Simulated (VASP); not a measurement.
# BaZrO3 (Pm-3m) in VASP: further runs, part 2 of 2

VASP 6.6.1.

## (4) Single point, LDA

This run uses another cell than the first one, of 13.84 Å³/atom.

INCAR

```
ALGO = Normal ; EDIFF = 1E-6
ENCUT = 1340 ; GGA = CA
GGA_COMPAT = F ; ISIF = 2
ISMEAR = -1 ; LASPH = T
LCHARG = T ; LELF = T
LREAL = F ; LVHAR = T
LWAVE = F ; NBANDS = 28
NELM = 120 ; PREC = Accurate
SIGMA = 0.05
```

KPOINTS

```
k-points
0
Gamma
  6 6 6
```

POSCAR

```
BaZrO3
1.0
    4.1057784409      0.0000000000      0.0000000000
    0.0000000000      4.1057784409      0.0000000000
    0.0000000000      0.0000000000      4.1057784409
Ba Zr O
1 1 3
Direct
    0.0000000000      0.0000000000      0.0000000000
    0.5000000000      0.5000000000      0.5000000000
    0.5000000000      0.5000000000      0.0000000000
    0.5000000000      0.0000000000      0.5000000000
    0.0000000000      0.5000000000      0.5000000000
```

Potentials or basis: VASP PAW LDA potentials, release 64 (Ba_sv, Zr_sv, O_h).

Command:

```console
$ cat potpaw_LDA.64/Ba_sv/POTCAR potpaw_LDA.64/Zr_sv/POTCAR potpaw_LDA.64/O_h/POTCAR > POTCAR
$ mpirun -np 1 vasp_std > vasp.out
```

OUTCAR:

```text
EDIFF = 1E-6
   ENCUT = 1340
   GGA = CA
   ISIF = 2
   ISMEAR = -1
   LASPH = T
   LREAL = F
   NELM = 120
   PREC = Accurate

 ion  position               nearest neighbor table
   1  0.000  0.000  0.000-   3 2.90   4 2.90   5 2.90   4 2.90   5 2.90   3 2.90   5 2.90   5 2.90
                             3 2.90   4 2.90   4 2.90   3 2.90   2 3.56   2 3.56   2 3.56   2 3.56
   2  0.500  0.500  0.500-   3 2.05   4 2.05   5 2.05   3 2.05   4 2.05   5 2.05   1 3.56   1 3.56
                             1 3.56   1 3.56   1 3.56   1 3.56   1 3.56   1 3.56
   3  0.500  0.500  0.000-   2 2.05   2 2.05   1 2.90   1 2.90   1 2.90   1 2.90
   4  0.500  0.000  0.500-   2 2.05   2 2.05   1 2.90   1 2.90   1 2.90   1 2.90
   5  0.000  0.500  0.500-   2 2.05   2 2.05   1 2.90   1 2.90   1 2.90   1 2.90

  LATTYP: Found a simple cubic cell.
 ALAT       =     4.1057784409

  Lattice vectors:

 A1 = (   4.1057784409,   0.0000000000,   0.0000000000)
 A2 = (   0.0000000000,   4.1057784409,   0.0000000000)
 A3 = (   0.0000000000,   0.0000000000,   4.1057784409)

Analysis of symmetry for initial positions (statically):
=====================================================================
 Subroutine PRICEL returns:
 Original cell was already a primitive cell.

 Routine SETGRP: Setting up the symmetry group for a
 simple cubic supercell.

 Subroutine GETGRP returns: Found 48 space group operations
 (whereof 48 operations were pure point group operations)
 out of a pool of 48 trial point group operations.

The static configuration has the point symmetry O_h .

Analysis of symmetry for dynamics (positions and initial velocities):
=====================================================================
 Subroutine PRICEL returns:
 Original cell was already a primitive cell.

 Routine SETGRP: Setting up the symmetry group for a
 simple cubic supercell.

 Subroutine GETGRP returns: Found 48 space group operations
 (whereof 48 operations were pure point group operations)
 out of a pool of 48 trial point group operations.

[... 121 lines left out ...]
     AMIX_MAG =   1.60;   BMIX_MAG =  1.00
  volume/ion in A,a.u.               =      13.84        93.41
  Fermi-wavevector in a.u.,A,eV,Ry     =   1.363639  2.576903 25.300176  1.859511
  Thomas-Fermi vector in A             =   2.490024
   LORBIT       =      0    0 simple, 1 ext, 2 COOP (PROOUT), +10 PAW based schemes
   GGA     = CA    functional components
   LHFCALC =     F    Hartree Fock is set to
   AEXX    =    0.0000 exact exchange contribution
   IVDW    =     0    specifies the selected vdW correction
   LEPSILON=     F    determine dielectric tensor
   LRPA    =     F    only Hartree local field effects (RPA)
 non-spin polarized calculation
  energy-cutoff  :     1340.00
  volume of cell :       69.21
 maximum number of plane-waves:      7809
 NGX is ok and might be reduce to    50
   NGX = 25   NGY = 25   NGZ = 25

 number of electron      39.9999998 magnetization

 Free energy of the ion-electron system (eV)
  ---------------------------------------------------
  ext. energy  EPLUGINS =         0.00000000
  ---------------------------------------------------
  free energy    TOTEN  =       -45.70569340 eV

  energy without entropy =      -45.70569340  energy(sigma->0) =      -45.70569340

 E-fermi :   5.3464     XC(G=0): -11.5493

 val. band max:        4.2660153591   @ k =   0.5000   0.5000   0.5000
 cond. band min:       7.4616314370   @ k =   0.0000   0.0000   0.0000
 fundamental gap:      3.1956160779
 Fermi energy:         5.3463659183

 k-point     1 :       0.0000    0.0000    0.0000
  band No.  band energies     occupation
      1     -42.0133      2.00000
      2     -20.6921      2.00000
      3     -20.4460      2.00000
      4     -20.4460      2.00000
      5     -20.4460      2.00000
      6     -11.8847      2.00000
[... 609 lines left out ...]
     27      13.8589      0.00000
     28      13.8589      0.00000

------------------------ aborting loop because EDIFF is reached ----------------------------------------

  FORCE on cell =-STRESS in cart. coord.  units (eV):
  Direction    XX          YY          ZZ          XY          YZ          ZX
  --------------------------------------------------------------------------------------
  -------------------------------------------------------------------------------------
  Total        3.1060204      3.1060204      3.1060204      0.0000000      0.0000000      0.0000000
  in kB       71.8999127     71.8999127     71.8999127      0.0000000      0.0000000      0.0000000
  external PRESSURE =      71.8999127 kB  Pullay stress =       0.0000000 kB

 VOLUME and BASIS-vectors are now :
 -----------------------------------------------------------------------------
  energy-cutoff  :     1340.00
  volume of cell :       69.21
      direct lattice vectors                 reciprocal lattice vectors
     4.105778441  0.000000000  0.000000000     0.243559173  0.000000000  0.000000000
     0.000000000  4.105778441  0.000000000     0.000000000  0.243559173  0.000000000
     0.000000000  0.000000000  4.105778441     0.000000000  0.000000000  0.243559173

 POSITION                                       TOTAL-FORCE (eV/Angst)
 -----------------------------------------------------------------------------------
      0.00000      0.00000      0.00000         0.000000      0.000000      0.000000
      2.05289      2.05289      2.05289         0.000000      0.000000      0.000000
      2.05289      2.05289      0.00000         0.000000      0.000000      0.000000
      2.05289      0.00000      2.05289         0.000000      0.000000      0.000000
      0.00000      2.05289      2.05289         0.000000      0.000000      0.000000
 -----------------------------------------------------------------------------------
    total drift:                                0.000000     -0.000000      0.000000

  FREE ENERGIE OF THE ION-ELECTRON SYSTEM (eV)
  ---------------------------------------------------
  free  energy   TOTEN  =       -45.7056933952 eV

  energy  without entropy=      -45.7056933951  energy(sigma->0) =      -45.70569340
```

It took 1.7 min on 1 thread of Intel Xeon Platinum 8488C (Sapphire Rapids), shared host; peak memory 0.39 GiB.

What came out:

- Free energy: -45.7057 eV
- Pressure: 7.2 GPa
- Band gap on the k mesh: 3.20 eV (least direct gap 3.33 eV)

Levels at points of the mesh, in eV from the valence-band top:
```csv
k point,band 18,band 19,band 20,band 21,band 22,band 23
"(0.00, 0.00, 0.00)",-0.13,-0.13,-0.13,3.20,3.20,3.20
"(0.50, 0.00, 0.00)",-1.85,-0.33,-0.33,3.71,6.07,6.07
"(0.50, 0.50, 0.00)",-0.92,-0.61,-0.09,6.03,6.03,6.74
"(0.50, 0.50, 0.50)",0.00,0.00,0.00,6.16,6.16,6.16
```

Caveat: the cell stands under pressure; spin-orbit coupling is left out, which moves the levels of the heavy elements.

## (5) Single point, PBEsol+D4

This run uses another cell than the first one, of 14.49 Å³/atom.

INCAR

```
SYSTEM = BaZrO3
ALGO = Normal
EDIFF = 1E-6
ENCUT = 1340
GGA = PS
GGA_COMPAT = .FALSE.
ISIF = 2
ISMEAR = -1
IVDW = 13
LASPH = .TRUE.
LCHARG = .FALSE.
LREAL = .FALSE.
LWAVE = .FALSE.
NBANDS = 28
NELM = 120
PREC = Accurate
SIGMA = 0.05
```

KPOINTS

```
k-points
0
G
  6 6 6
  0 0 0
```

POSCAR, as its differences from that of step 4:

```diff
@@ -2,5 +2,5 @@
 1.0
-    4.1057784409      0.0000000000      0.0000000000
-    0.0000000000      4.1057784409      0.0000000000
-    0.0000000000      0.0000000000      4.1057784409
+    4.1689653912      0.0000000000      0.0000000000
+    0.0000000000      4.1689653912      0.0000000000
+    0.0000000000      0.0000000000      4.1689653912
 Ba Zr O
```

Potentials or basis: VASP PAW PBE potentials, release 64 (Ba_sv, Zr_sv, O_h).

Command:

```console
$ cat potpaw_PBE.64/Ba_sv/POTCAR potpaw_PBE.64/Zr_sv/POTCAR potpaw_PBE.64/O_h/POTCAR > POTCAR
$ mpirun -np 1 vasp_std > vasp.out
```

OUTCAR:

```text
SYSTEM = BaZrO3
   EDIFF = 1E-6
   ENCUT = 1340
   GGA = PS
   ISIF = 2
   ISMEAR = -1
   IVDW = 13
   LASPH = .TRUE.
   LREAL = .FALSE.
   NELM = 120
   PREC = Accurate

 ion  position               nearest neighbor table
   1  0.000  0.000  0.000-   3 2.95   4 2.95   5 2.95   4 2.95   5 2.95   3 2.95   5 2.95   5 2.95
                             3 2.95   4 2.95   4 2.95   3 2.95   2 3.61   2 3.61   2 3.61   2 3.61
   2  0.500  0.500  0.500-   3 2.08   4 2.08   5 2.08   3 2.08   4 2.08   5 2.08   1 3.61   1 3.61
[... 825 lines left out ...]
  -------------------------------------------------------------------------------------
  Total       0.49230     0.49230     0.49230     0.00000     0.00000    -0.00000
  in kB      10.88567    10.88567    10.88567     0.00000     0.00000    -0.00000
  external pressure =       10.89 kB  Pullay stress =        0.00 kB

 VOLUME and BASIS-vectors are now :
 -----------------------------------------------------------------------------
  energy-cutoff  :     1340.00
  volume of cell :       72.46
      direct lattice vectors                 reciprocal lattice vectors
     4.168965391  0.000000000  0.000000000     0.239867666  0.000000000  0.000000000
     0.000000000  4.168965391  0.000000000     0.000000000  0.239867666  0.000000000
     0.000000000  0.000000000  4.168965391     0.000000000  0.000000000  0.239867666

 POSITION                                       TOTAL-FORCE (eV/Angst)
 -----------------------------------------------------------------------------------
      0.00000      0.00000      0.00000         0.000000      0.000000      0.000000
      2.08448      2.08448      2.08448         0.000000      0.000000      0.000000
      2.08448      2.08448      0.00000         0.000000      0.000000      0.000000
      2.08448      0.00000      2.08448         0.000000      0.000000      0.000000
      0.00000      2.08448      2.08448         0.000000      0.000000      0.000000
 -----------------------------------------------------------------------------------
    total drift:                                0.000000     -0.000000      0.000000

  FREE ENERGIE OF THE ION-ELECTRON SYSTEM (eV)
  ---------------------------------------------------
  free  energy   TOTEN  =       -44.2226397999 eV

  energy  without entropy=      -44.2226397999  energy(sigma->0) =      -44.22263980
```

OSZICAR:

```text
N       E                     dE             d eps       ncg     rms          rms(c)
DAV:   1     0.540108190372E+03    0.54011E+03   -0.37166E+04  1120   0.297E+03
DAV:   2     0.169774587368E+02   -0.52313E+03   -0.50077E+03  1344   0.502E+02
DAV:   3    -0.478759312526E+02   -0.64853E+02   -0.64080E+02  1612   0.153E+02
DAV:   4    -0.503678782594E+02   -0.24919E+01   -0.24849E+01  1672   0.277E+01
DAV:   5    -0.504313524063E+02   -0.63474E-01   -0.63450E-01  1568   0.349E+00    0.303E+01
DAV:   6    -0.437551428488E+02    0.66762E+01   -0.32900E+01  1480   0.360E+01    0.138E+01
DAV:   7    -0.436775453917E+02    0.77597E-01   -0.27860E+00  1500   0.928E+00    0.843E+00
DAV:   8    -0.436390715942E+02    0.38474E-01   -0.37298E-01  1368   0.501E+00    0.872E-01
DAV:   9    -0.436337661270E+02    0.53055E-02   -0.68856E-02  1680   0.147E+00    0.574E-01
DAV:  10    -0.436345147374E+02   -0.74861E-03   -0.13243E-02  1604   0.964E-01    0.303E-01
DAV:  11    -0.436342018271E+02    0.31291E-03   -0.19296E-03  1468   0.371E-01    0.324E-02
DAV:  12    -0.436342233099E+02   -0.21483E-04   -0.12847E-04  1476   0.808E-02    0.249E-02
DAV:  13    -0.436342221318E+02    0.11781E-05   -0.10954E-05  1676   0.235E-02    0.415E-03
DAV:  14    -0.436342222943E+02   -0.16255E-06   -0.22889E-06  1280   0.133E-02
   1 F= -.44222640E+02 E0= -.44222640E+02  d E =-.238536E-10
```

stdout:

```text
POSCAR found type information on POSCAR BaZrO
 POSCAR found :  3 types and       5 ions
 scaLAPACK will be used
 -----------------------------------------------------------------------------
|                                                                             |
|                                                                             |
|     You enforced a specific xc type in the INCAR file but a different       |
|     I HOPE YOU KNOW WHAT YOU ARE DOING!                                     |
|                                                                             |
 -----------------------------------------------------------------------------

 LDA part: xc-table for (Slater+PW92), standard interpolation
 POSCAR, INCAR and KPOINTS ok, starting setup
 FFT: planning ... GRIDC
 FFT: planning ... GRID_SOFT
 FFT: planning ... GRID
 WAVECAR not read
 entering main loop
```

Wall time 2.2 min (1 thread of Intel Xeon Platinum 8488C (Sapphire Rapids), shared host); peak memory 0.45 GiB.

What came out:

* Free energy: -44.2226 eV
* Pressure: 1.1 GPa
* Band gap on the k mesh: 3.14 eV (least direct gap 3.34 eV)
* Dispersion energy per atom: -0.118 eV

Levels at points of the mesh, in eV from the valence-band top:
| k point | band 18 | band 19 | band 20 | band 21 | band 22 | band 23 |
| --- | --- | --- | --- | --- | --- | --- |
| (0.00, 0.00, 0.00) | -0.20 | -0.20 | -0.20 | 3.14 | 3.14 | 3.14 |
| (0.50, 0.00, 0.00) | -1.76 | -0.42 | -0.42 | 3.62 | 5.79 | 5.79 |
| (0.50, 0.50, 0.00) | -0.94 | -0.74 | -0.08 | 5.76 | 5.76 | 6.52 |
| (0.50, 0.50, 0.50) | 0.00 | 0.00 | 0.00 | 5.97 | 5.97 | 5.97 |

Caveat: the PAW data sets were made with another functional, which shifts forces and pressure a little; spin-orbit coupling is left out, which moves the levels of the heavy elements.

## (6) Single point, PBE

INCAR

```
SYSTEM = BaZrO3
PREC = Accurate ; ENCUT = 1340
EDIFF = 1E-6 ; ISMEAR = -1
SIGMA = 0.05 ; LREAL = .False.
LASPH = .True. ; NELM = 120
ALGO = Normal ; ISIF = 2
LWAVE = .False. ; LCHARG = .False.
GGA = PE ; NBANDS = 28
GGA_COMPAT = .False.
```

KPOINTS

```
regular mesh
0
Gamma
  5 5 5
  0 0 0
```

POSCAR, as its differences from that of step 5:

```diff
@@ -2,5 +2,5 @@
 1.0
-    4.1689653912      0.0000000000      0.0000000000
-    0.0000000000      4.1689653912      0.0000000000
-    0.0000000000      0.0000000000      4.1689653912
+    4.1913400000      0.0000000000      0.0000000000
+    0.0000000000      4.1913400000      0.0000000000
+    0.0000000000      0.0000000000      4.1913400000
 Ba Zr O
```

Potentials or basis: VASP PAW PBE potentials, release 64 (Ba_sv, Zr_sv, O_h).

Command:

```console
$ cat potpaw_PBE.64/Ba_sv/POTCAR potpaw_PBE.64/Zr_sv/POTCAR potpaw_PBE.64/O_h/POTCAR > POTCAR
$ mpirun -np 1 vasp_std > vasp.out
```

Wall time 84 s (1 thread of AMD EPYC 7R43 (Zen 3), shared host); peak memory 0.35 GiB.

The run converged. Its results:

| Quantity | Value |
| --- | --- |
| Free energy | -41.7101 eV |
| Pressure | 5.0 GPa |
| Band gap on the k mesh | 3.30 eV (least direct gap 3.41 eV) |

Levels at points of the mesh, in eV from the valence-band top:
| k point | band 17 | band 18 | band 19 | band 20 | band 21 | band 22 | band 23 | band 24 |
| --- | --- | --- | --- | --- | --- | --- | --- | --- |
| (0.00, 0.00, 0.00) | -0.88 | -0.12 | -0.12 | -0.12 | 3.30 | 3.30 | 3.30 | 4.76 |

Caveat: the cell stands under pressure; spin-orbit coupling is left out, which moves the levels of the heavy elements; an odd mesh through Γ misses points on the zone boundary, where band edges can lie.

## (7) Summary

| level | potentials or basis | cell | k mesh | cutoff (eV) | gap on the mesh (eV) | pressure (GPa) |
| --- | --- | --- | --- | --- | --- | --- |
| r2SCAN | VASP PAW PBE potentials, release 64 (Ba_sv, Zr_sv, O_h) | a = 4.191 Å, 5 atoms | 6 × 6 × 6 | 1480 | 3.71 | 2.6 |
| PBE | VASP PAW PBE potentials, release 64 (Ba_sv, Zr_sv, O_h) | a = 4.145 Å, 5 atoms | 6 × 6 × 6 | 1340 | 3.27 | 11.1 |
| LDA | VASP PAW LDA potentials, release 64 (Ba_sv, Zr_sv, O_h) | a = 4.106 Å, 5 atoms | 6 × 6 × 6 | 1340 | 3.20 | 7.2 |
| PBEsol+D4 | VASP PAW PBE potentials, release 64 (Ba_sv, Zr_sv, O_h) | a = 4.169 Å, 5 atoms | 6 × 6 × 6 | 1340 | 3.14 | 1.1 |
| PBE | VASP PAW PBE potentials, release 64 (Ba_sv, Zr_sv, O_h) | a = 4.191 Å, 5 atoms | 5 × 5 × 5 | 1340 | 3.30 | 5.0 |

Alike in all rows: task single point; no spin polarisation; smearing fermi-dirac 0.05 eV.

Caveats: spin-orbit coupling is left out, which moves the levels of the heavy elements; the cell stands under pressure (at least some runs); the PAW data sets were made with another functional, which shifts forces and pressure a little (at least some runs); an odd mesh through Γ misses points on the zone boundary, where band edges can lie (at least some runs).

Absolute energies hang on the potentials; compare differences alone.
